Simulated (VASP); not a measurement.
# CoPdO2 (R-3m) in VASP: a series of runs

CoPdO2 is run at these levels: PBE+U; tasks: relaxation of the atoms, single point.

All numbers are computed with VASP 6.6.1; they aren't measurements. Logs are shortened: lines on timing, memory, paths and dates and some standing lists are left out, and cuts for length are marked.

### Step 1. The cell of the first run

It takes space group R-3m (No. 166, trigonal). The conventional cell has a = 2.752 Å, b = 2.752 Å, c = 17.120 Å, α = 90.00°, β = 90.00°, γ = 120.00°. Within 2.4 Å of Co (site symmetry -3m) lie 6 O at 1.84 Å. Within 2.5 Å of Pd (site symmetry -3m) lie 2 O at 1.92 Å. O (site symmetry 3m) has 3 Co at 1.84 Å and 1 Pd at 1.92 Å and 3 O at 2.46 Å within 2.5 Å.

### Step 2. Relaxation of the atoms, PBE+U (equal strain along all axes, cell held: -4.0 %)

The input, INCAR:

```
SYSTEM = CoPdO2
PREC = Accurate
ENCUT = 520
EDIFF = 1E-6
ISMEAR = 0
SIGMA = 0.1
LREAL = .FALSE.
LASPH = .TRUE.
NELM = 150
ALGO = Normal
ISIF = 2
LWAVE = .FALSE.
LCHARG = .FALSE.
LMAXMIX = 4
LDAU = .TRUE.
LDAUTYPE = 2
LDAUL = 2 -1 -1
LDAUU = 3.32 0 0
LDAUJ = 0 0 0
LDAUPRINT = 1
GGA = PE
IBRION = 2
NSW = 60
EDIFFG = -0.008
KPAR = 4
```

The input, KPOINTS:

```
Automatic mesh
0
G
  12 12 2
  0 0 0
```

The input, POSCAR:

```
CoPdO2
1.0
    2.7515237418      0.0000000000      0.0000000000
   -1.3757618709      2.3828894595      0.0000000000
    0.0000000000      0.0000000000     17.1199300486
Co Pd O
3 3 6
Direct
    0.6666666667      0.3333333333      0.8333333333
    0.3333333333      0.6666666667      0.1666666667
    0.0000000000      0.0000000000      0.5000000000
    0.0000000000      0.0000000000      0.0000000000
    0.6666666667      0.3333333333      0.3333333333
    0.3333333333      0.6666666667      0.6666666667
    0.3333333333      0.6666666667      0.7786221751
    0.0000000000      0.0000000000      0.8880444916
    0.0000000000      0.0000000000      0.1119555084
    0.6666666667      0.3333333333      0.2213778249
    0.6666666667      0.3333333333      0.4452888417
    0.3333333333      0.6666666667      0.5547111583
```

Potentials or basis: VASP PAW PBE potentials, release 64 (Co, Pd, O).

The run is started by

```sh
> cat potpaw_PBE.64/Co/POTCAR potpaw_PBE.64/Pd/POTCAR potpaw_PBE.64/O/POTCAR > POTCAR
> mpirun -np 4 vasp_std > vasp.out
```

OUTCAR:

```text
SYSTEM = CoPdO2
   PREC = Accurate
   ENCUT = 520
   EDIFF = 1E-6
   ISMEAR = 0
   LREAL = .FALSE.
   LASPH = .TRUE.
   NELM = 150
   ISIF = 2
   GGA = PE
   IBRION = 2
   NSW = 60
   EDIFFG = -0.008

 ion  position               nearest neighbor table
   1  0.667  0.333  0.833-   7 1.84   7 1.84   7 1.84   8 1.84   8 1.84   8 1.84   6 3.27   6 3.27
                             6 3.27   4 3.27   4 3.27   4 3.27
   2  0.333  0.667  0.167-  10 1.84  10 1.84  10 1.84   9 1.84   9 1.84   9 1.84   5 3.27   5 3.27
                             5 3.27   4 3.27   4 3.27   4 3.27
   3  0.000  0.000  0.500-  11 1.84  12 1.84  12 1.84  11 1.84  11 1.84  12 1.84   5 3.27   6 3.27
                             6 3.27   5 3.27   6 3.27   5 3.27
   4  0.000  0.000  0.000-   8 1.92   9 1.92   1 3.27   2 3.27   2 3.27   1 3.27   1 3.27   2 3.27
[... 5 lines left out ...]
   7  0.333  0.667  0.779-   1 1.84   1 1.84   1 1.84   6 1.92
   8  0.000  0.000  0.888-   1 1.84   1 1.84   1 1.84   4 1.92
   9  0.000  0.000  0.112-   2 1.84   2 1.84   2 1.84   4 1.92
  10  0.667  0.333  0.221-   2 1.84   2 1.84   2 1.84   5 1.92
  11  0.667  0.333  0.445-   3 1.84   3 1.84   3 1.84   5 1.92
  12  0.333  0.667  0.555-   3 1.84   3 1.84   3 1.84   6 1.92

  LATTYP: Found a hexagonal cell.
 ALAT       =     2.7515237418
 C/A-ratio  =     6.2219815837

  Lattice vectors:

 A1 = (   2.7515237418,   0.0000000000,   0.0000000000)
 A2 = (  -1.3757618709,   2.3828894595,   0.0000000000)
 A3 = (   0.0000000000,   0.0000000000,  17.1199300486)

Analysis of symmetry for initial positions (statically):
=====================================================================
 Subroutine PRICEL returns following result:

  LATTYP: Found a trigonal (rhomboedric) cell.
 ALAT       =     5.9236311471
 COS(alpha) =     0.8921201043

  Lattice vectors:

 A1 = (   1.3757618712,  -0.7942964867,  -5.7066433507)
 A2 = (  -1.3757618715,  -0.7942964862,  -5.7066433473)
 A3 = (   0.0000000003,   1.5885929728,  -5.7066433507)

   3 primitive cells build up your supercell.

 Routine SETGRP: Setting up the symmetry group for a
 hexagonal supercell.

 Subroutine GETGRP returns: Found 12 space group operations
 (whereof 12 operations were pure point group operations)
 out of a pool of 24 trial point group operations.

The static configuration has the point symmetry D_3d.

Analysis of symmetry for dynamics (positions and initial velocities):
=====================================================================
 Subroutine PRICEL returns following result:

  LATTYP: Found a trigonal (rhomboedric) cell.
 ALAT       =     5.9236311471
 COS(alpha) =     0.8921201043

  Lattice vectors:

 A1 = (   1.3757618712,  -0.7942964867,  -5.7066433507)
 A2 = (  -1.3757618715,  -0.7942964862,  -5.7066433473)
 A3 = (   0.0000000003,   1.5885929728,  -5.7066433507)

   3 primitive cells build up your supercell.

 Routine SETGRP: Setting up the symmetry group for a
 hexagonal supercell.

 Subroutine GETGRP returns: Found 12 space group operations
 (whereof 12 operations were pure point group operations)
 out of a pool of 24 trial point group operations.

The dynamic configuration has the point symmetry D_3d.

 Subroutine INISYM returns: Found 12 space group operations
 (whereof 12 operations are pure point group operations),
 and found     3 'primitive' translations

----------------------------------------------------------------------------------------

                                     Primitive cell

  volume of cell :      37.4160

  direct lattice vectors                    reciprocal lattice vectors
     1.375761871 -0.794296487 -5.706643351     0.363434988 -0.209829289 -0.058411454
    -1.375761871 -0.794296486 -5.706643347    -0.363434989 -0.209829289 -0.058411454
     0.000000000  1.588592973 -5.706643351    -0.000000000  0.419658577 -0.058411454

  length of vectors
     5.923631147  5.923631144  5.923631147     0.423704165  0.423704165  0.423704165

  position of ions in fractional coordinates (direct lattice)
[... 46 lines left out ...]
   NUPDOWN=      -1.0000    fix difference up-down
   EMIN   =  10.00;   EMAX   =-10.00  energy-range for DOS
   EFERMI =   0.00;   METHOD = LEGACY
   ISMEAR =     0;   SIGMA  =   0.10  broadening in eV -4-tet -1-fermi 0-gaus
   EFERMI_NEDOS =   21; number of points for ismear=-14 and -15
   IALGO  =     38    algorithm
   IMIX   =      4    mixing-type and parameters
     AMIX     =   0.40;   BMIX     =  1.00
     AMIX_MAG =   1.60;   BMIX_MAG =  1.00
  volume/ion in A,a.u.               =       9.35        63.12
  Fermi-wavevector in a.u.,A,eV,Ry     =   1.537598  2.905639 32.166991  2.364207
  Thomas-Fermi vector in A             =   2.644084
   LORBIT       =      0    0 simple, 1 ext, 2 COOP (PROOUT), +10 PAW based schemes
 LDA+U is selected, type is set to LDAUTYPE =  2
   angular momentum for each species LDAUL =     2   -1   -1
   U (eV)           for each species LDAUU =   3.3  0.0  0.0
   J (eV)           for each species LDAUJ =   0.0  0.0  0.0
   GGA     = PE    functional components
   LHFCALC =     F    Hartree Fock is set to
   AEXX    =    0.0000 exact exchange contribution
   IVDW    =     0    specifies the selected vdW correction
   LEPSILON=     F    determine dielectric tensor
   LRPA    =     F    only Hartree local field effects (RPA)
 conjugate gradient relaxation of ions
 non-spin polarized calculation
 Gauss-broadening in eV      SIGMA  =   0.10
  energy-cutoff  :      520.00
  volume of cell :      112.25
 maximum number of plane-waves:      3044
   NGX = 11   NGY = 11   NGZ = 63

--------------------------------------- Ionic step        1  -------------------------------------------

 number of electron      93.0000002 magnetization

 Free energy of the ion-electron system (eV)
  ---------------------------------------------------
  ext. energy  EPLUGINS =         0.00000000
  ---------------------------------------------------
  free energy    TOTEN  =       -69.26415404 eV

  energy without entropy =      -69.24127091  energy(sigma->0) =      -69.25271247

------------------------ aborting loop because EDIFF is reached ----------------------------------------

  FORCE on cell =-STRESS in cart. coord.  units (eV):
  Direction    XX          YY          ZZ          XY          YZ          ZX
  --------------------------------------------------------------------------------------
  -------------------------------------------------------------------------------------
  Total       19.1706470     19.1706470     29.4563578      0.0000000      0.0000000     -0.0000000
  in kB      273.6328332    273.6328332    420.4462493      0.0000000      0.0000000     -0.0000000
  external PRESSURE =     322.5706386 kB  Pullay stress =       0.0000000 kB
[... 178 lines left out ...]
--------------------------------------- Ionic step        3  -------------------------------------------

 number of electron      93.0000001 magnetization

 Free energy of the ion-electron system (eV)
  ---------------------------------------------------
  ext. energy  EPLUGINS =         0.00000000
  ---------------------------------------------------
  free energy    TOTEN  =       -69.26431959 eV

  energy without entropy =      -69.24144528  energy(sigma->0) =      -69.25288244

 E-fermi :   9.4534     XC(G=0): -13.0445

 val. band max:        9.4326064066   @ k =   0.2500   0.1667   0.0000
 cond. band min:       9.4561447588   @ k =   0.3333   0.0833   0.0000
 fundamental gap:      0.0235383522
 Fermi energy:         9.4534036484

 k-point     1 :       0.0000    0.0000    0.0000
  band No.  band energies     occupation
      1     -12.4700      2.00000
      2     -12.3099      2.00000
      3     -12.3098      2.00000
      4     -10.5216      2.00000
      5     -10.5216      2.00000
      6     -10.2416      2.00000
[... 1381 lines left out ...]
     54      11.7648      0.00000
     55      13.4329      0.00000

 [... further k-points ...]

------------------------ aborting loop because EDIFF is reached ----------------------------------------

  FORCE on cell =-STRESS in cart. coord.  units (eV):
  Direction    XX          YY          ZZ          XY          YZ          ZX
  --------------------------------------------------------------------------------------
  -------------------------------------------------------------------------------------
  Total       19.0984031     19.0984031     29.5996860     -0.0000000      0.0000000     -0.0000000
  in kB      272.6016569    272.6016569    422.4920482     -0.0000000      0.0000000     -0.0000000
  external PRESSURE =     322.5651207 kB  Pullay stress =       0.0000000 kB
[... 27 lines left out ...]
  FREE ENERGIE OF THE ION-ELECTRON SYSTEM (eV)
  ---------------------------------------------------
  free  energy   TOTEN  =       -69.2643195901 eV

  energy  without entropy=      -69.2414452805  energy(sigma->0) =      -69.25288244

 reached required accuracy - stopping structural energy minimisation
```

It took 4.1 min on 4 MPI ranks of Intel Xeon Platinum 8488C (Sapphire Rapids), shared host; peak memory 0.35 GiB.

What came out:

```yaml
Free_energy: -69.2643 eV
Energy_gained_by_relaxing: 0.0 meV/atom
Ionic_steps: 3
Pressure_after_relaxing: 32.3 GPa
Band_gap_on_the_k_mesh: zero (an odd number of electrons rules out a gap without spin polarisation)
```

Stress tensor (GPa, compression positive):
```
27.26  0.00  0.00
 0.00 27.26  0.00
 0.00  0.00 42.25
```

Step by step:
```
step  energy change (eV)  largest force (eV/Å)  pressure (GPa)
   1              0.0000                0.0472           32.26
   2              0.0000                0.0419           32.23
   3             -0.0002                0.0006           32.26
```

Final structure:
```
Co Pd O
1.0
     2.75152    0.00000    0.00000
    -1.37576    2.38289    0.00000
     0.00000    0.00000   17.11993
Co Pd O
3 3 6
Direct
  0.66667 0.33333 0.83333
  0.33333 0.66667 0.16667
  0.00000 0.00000 0.50000
  0.00000 0.00000 0.00000
  0.66667 0.33333 0.33333
  0.33333 0.66667 0.66667
  0.33333 0.66667 0.77855
  0.00000 0.00000 0.88811
  0.00000 0.00000 0.11189
  0.66667 0.33333 0.22145
  0.66667 0.33333 0.44522
  0.33333 0.66667 0.55478
```

Levels at points of the mesh, in eV from the Fermi level:
```csv
k point,band 42,band 43,band 44,band 45,band 46,band 47,band 48,band 49,band 50,band 51
"(0.00, 0.00, 0.00)",-1.88,-1.82,-1.82,-1.12,-1.12,-1.12,-1.12,2.20,2.20,2.20
"(0.50, 0.00, 0.00)",-1.74,-0.56,-0.56,-0.56,0.42,0.78,0.78,1.97,1.97,2.12
"(0.00, 0.00, 0.50)",-1.72,-1.58,-1.58,-1.58,-1.58,-0.90,-0.90,2.09,2.09,2.38
"(0.50, 0.00, 0.50)",-1.59,-0.56,-0.56,-0.56,0.52,0.52,0.98,1.75,2.02,2.30
```

Eigenvalues of the final occupation matrices:
```csv
site,spin,trace,eigenvalues
site 1 d,1,3.77,0.43 0.43 0.97 0.97 0.97
site 1 d,2,3.77,0.43 0.43 0.97 0.97 0.97
site 2 d,1,3.77,0.43 0.43 0.97 0.97 0.97
site 2 d,2,3.77,0.43 0.43 0.97 0.97 0.97
site 3 d,1,3.77,0.43 0.43 0.97 0.97 0.97
site 3 d,2,3.77,0.43 0.43 0.97 0.97 0.97
```

Caveat: the cell differs from its parent crystal (equal strain along all axes, cell held: -4.0 %); an odd number of electrons without spin polarisation forces a metal; a magnetic or distorted state may lie lower; the run has no spin polarisation; U without spin polarisation on a metal has little footing.

### Step 3. Single point, PBE+U (biaxial strain in the a-b plane: -4.0 %, then relaxed in part)

The input, INCAR:

```
SYSTEM = CoPdO2
ALGO     = Normal         ! electronic algorithm
EDIFF    = 1E-6           ! SCF threshold, eV
ENCUT    = 520            ! plane-wave cutoff, eV
GGA      = PE             ! functional
ISIF     = 2              ! what is computed and relaxed
ISMEAR   = 0              ! smearing method
LASPH    = .True.         ! aspherical terms in the spheres
LCHARG   = .False.        ! write CHGCAR
LDAU     = .True.         ! DFT+U
LDAUJ    = 0 0 0        
LDAUL    = 2 -1 -1        ! shell
LDAUPRINT= 1            
LDAUTYPE = 2            
LDAUU    = 3.32 0 0       ! U, eV
LMAXMIX  = 4              ! l up to which the mixer works
LREAL    = .False.        ! projectors in reciprocal space
LWAVE    = .False.        ! write WAVECAR
NBANDS   = 58             ! bands
NELM     = 150            ! most SCF steps
PREC     = Accurate       ! precision mode
SIGMA    = 0.1            ! smearing width, eV
```

The input, KPOINTS:

```
k-points
0
Gamma
  12 12 2
  0 0 0
```

The input, POSCAR:

```
CoPdO2
1.0
    2.7515237444      0.0000000000      0.0000000000
   -1.3757618722      2.3828894618      0.0000000000
    0.0000000000      0.0000000000     18.1842370059
Co Pd O
3 3 6
Direct
    0.6666666667      0.3333333333      0.8333333333
    0.3333333333      0.6666666667      0.1666666667
    0.0000000000      0.0000000000      0.5000000000
    0.0000000000      0.0000000000      0.0000000000
    0.6666666667      0.3333333333      0.3333333333
    0.3333333333      0.6666666667      0.6666666667
    0.3333333333      0.6666666667      0.7772580278
    0.0000000000      0.0000000000      0.8894086388
    0.0000000000      0.0000000000      0.1105913612
    0.6666666667      0.3333333333      0.2227419722
    0.6666666667      0.3333333333      0.4439246945
    0.3333333333      0.6666666667      0.5560753055
```

Potentials or basis: VASP PAW PBE potentials, release 64 (Co, Pd, O).

The run is started by

```sh
> cat potpaw_PBE.64/Co/POTCAR potpaw_PBE.64/Pd/POTCAR potpaw_PBE.64/O/POTCAR > POTCAR
> mpirun -np 1 vasp_std > vasp.out
```

It took 7.2 min on 1 thread of Intel Xeon Platinum 8259CL at 2.50GHz (Skylake/Cascade Lake), shared host; peak memory 0.36 GiB.

Results (log left out):

```yaml
Free_energy: -70.1075 eV
Pressure: 9.7 GPa
Largest_force: 0.107 eV/Å
Band_gap_on_the_k_mesh: zero (an odd number of electrons rules out a gap without spin polarisation)
```

Forces on the atoms (eV/Å):
```
Co   0.000  0.000  0.000
Co   0.000  0.000  0.000
Co   0.000  0.000  0.000
Pd   0.000  0.000  0.000
Pd   0.000  0.000  0.000
Pd   0.000  0.000  0.000
O    0.000  0.000  0.107
O    0.000  0.000 -0.107
O    0.000  0.000  0.107
O    0.000  0.000 -0.107
O    0.000  0.000  0.107
O    0.000  0.000 -0.107
```

Stress tensor (GPa, compression positive):
```
15.01  0.00  0.00
 0.00 15.01  0.00
 0.00  0.00 -1.02
```

Levels at points of the mesh, in eV from the Fermi level:
```
           k point  band 43  band 44  band 45  band 46  band 47  band 48  band 49  band 50  band 51  band 52
(0.00, 0.00, 0.00)    -1.55    -1.55    -0.95    -0.95    -0.95    -0.95     2.09     2.09     2.09     2.09
(0.50, 0.00, 0.00)    -0.30    -0.30    -0.30     0.21     0.56     0.56     2.01     2.01     2.07     2.07
(0.00, 0.00, 0.50)    -1.31    -1.31    -1.31    -1.31    -0.79    -0.79     2.02     2.02     2.21     2.21
(0.50, 0.00, 0.50)    -0.30    -0.30    -0.30     0.31     0.31     0.73     1.83     2.00     2.20     2.20
```

Eigenvalues of the final occupation matrices:
```tsv
site	spin	trace	eigenvalues
site 1 d	1	3.72	0.41 0.41 0.97 0.97 0.97
site 1 d	2	3.72	0.41 0.41 0.97 0.97 0.97
site 2 d	1	3.72	0.41 0.41 0.97 0.97 0.97
site 2 d	2	3.72	0.41 0.41 0.97 0.97 0.97
site 3 d	1	3.72	0.41 0.41 0.97 0.97 0.97
site 3 d	2	3.72	0.41 0.41 0.97 0.97 0.97
```

Caveat: the cell differs from its parent crystal (biaxial strain in the a-b plane: -4.0 %, then relaxed in part); the stress differs along the axes, from -1 to 15 GPa; an odd number of electrons without spin polarisation forces a metal; a magnetic or distorted state may lie lower; the run has no spin polarisation; U without spin polarisation on a metal has little footing. Spin polarisation is off, so any magnetic state and its effect on volume and gap are missing.

### Step 4. Single point, PBE+U

This run uses another cell than the first one: it holds 4 atoms, not 12.

The input, INCAR:

```
PREC = Accurate ; ENCUT = 520
EDIFF = 1E-6 ; ISMEAR = 0
SIGMA = 0.1 ; LREAL = False
LASPH = True ; NELM = 150
ALGO = Fast ; ISIF = 2
LWAVE = False ; LCHARG = False
LMAXMIX = 4 ; LDAU = True
LDAUTYPE = 2 ; LDAUL = 2 -1 -1
LDAUU = 3.32 0 0 ; LDAUJ = 0 0 0
LDAUPRINT = 1 ; GGA = PE
NBANDS = 24
```

The input, KPOINTS:

```
regular mesh
0
Gamma
  18 18 18
```

The input, POSCAR:

```
CoPdO2
1.0
    1.4330852831      0.8273921740      5.9444201547
   -1.4330852831      0.8273921740      5.9444201547
    0.0000000000     -1.6547843480      5.9444201547
Co Pd O
1 1 2
Direct
    0.5000000000      0.5000000000      0.5000000000
    0.0000000000      0.0000000000      0.0000000000
    0.1122911704      0.1122911704      0.1122911704
    0.8877088296      0.8877088296      0.8877088296
```

The run is started by

```sh
> cat potpaw_PBE.64/Co/POTCAR potpaw_PBE.64/Pd/POTCAR potpaw_PBE.64/O/POTCAR > POTCAR
> mpirun -np 1 vasp_std > vasp.out
```

It took 87 min on 1 thread of Oxide Virtual Turin-like, shared host; peak memory 0.78 GiB.

Results (log left out):

* Free energy: -23.5231 eV
* Pressure: -1.2 GPa
* Largest force: 0.070 eV/Å
* Band gap on the k mesh: zero (an odd number of electrons rules out a gap without spin polarisation)

Forces in eV/Å, atoms in the order of the input:
```
Co   0.000  0.000  0.000
Pd   0.000  0.000  0.000
O    0.000  0.000  0.070
O    0.000  0.000 -0.070
```

Stress tensor (GPa, compression positive):
```
-1.49  0.00  0.00
 0.00 -1.49  0.00
 0.00  0.00 -0.64
```

Levels at points of the mesh, in eV from the Fermi level:
| k point | band 14 | band 15 | band 16 | band 17 | band 18 | band 19 |
| --- | --- | --- | --- | --- | --- | --- |
| (0.00, 0.00, 0.00) | -2.01 | -1.41 | -1.41 | 2.36 | 2.36 | 3.03 |
| (0.50, 0.00, 0.00) | -1.20 | -0.31 | 0.89 | 1.65 | 2.02 | 3.63 |
| (0.50, 0.50, 0.00) | -1.64 | -0.31 | 0.37 | 2.24 | 2.31 | 3.67 |
| (0.50, 0.50, 0.50) | -1.50 | -0.62 | -0.62 | 2.09 | 2.09 | 4.30 |

Eigenvalues of the final occupation matrices:
```
    site  spin  trace               eigenvalues
site 1 d     1   3.68  0.39 0.39 0.96 0.96 0.97
site 1 d     2   3.68  0.39 0.39 0.96 0.96 0.97
```

Caveat: an odd number of electrons without spin polarisation forces a metal; a magnetic or distorted state may lie lower; the run has no spin polarisation; U without spin polarisation on a metal has little footing. Spin polarisation is off, so any magnetic state and its effect on volume and gap are missing.

### Step 5. Summary

```csv
task,cell,k mesh,gap on the mesh (eV),pressure (GPa),largest force (eV/Å)
relaxation of the atoms,"atoms relaxed from a = 2.752, b = 2.752, c = 17.120 Å, angles 90.0, 90.0, 120.0°, 12 atoms, atomic positions A",12 × 12 × 2,none,32.3,-
single point,"a = 2.752, b = 2.752, c = 18.184 Å, angles 90.0, 90.0, 120.0°, 12 atoms, atomic positions B",12 × 12 × 2,none,9.7,0.11
single point,"a = 6.170 Å, angles 26.9°, 4 atoms, atomic positions C",18 × 18 × 18,none,-1.2,0.07
```

Alike in all rows: level PBE+U; potentials or basis VASP PAW PBE potentials, release 64 (Co, Pd, O); no spin polarisation; Co d U = 3.32 eV; cutoff (eV) 520; smearing gaussian 0.1 eV.

Caveats: an odd number of electrons without spin polarisation forces a metal; a magnetic or distorted state may lie lower; the run has no spin polarisation; U without spin polarisation on a metal has little footing; the stress differs along the axes, from -1 to 15 GPa (at least some runs).

Total energies depend on the potentials used, so only differences within one code and one set of settings carry meaning.

The gap in the log of VASP goes by the Fermi energy; the results here count the filled bands.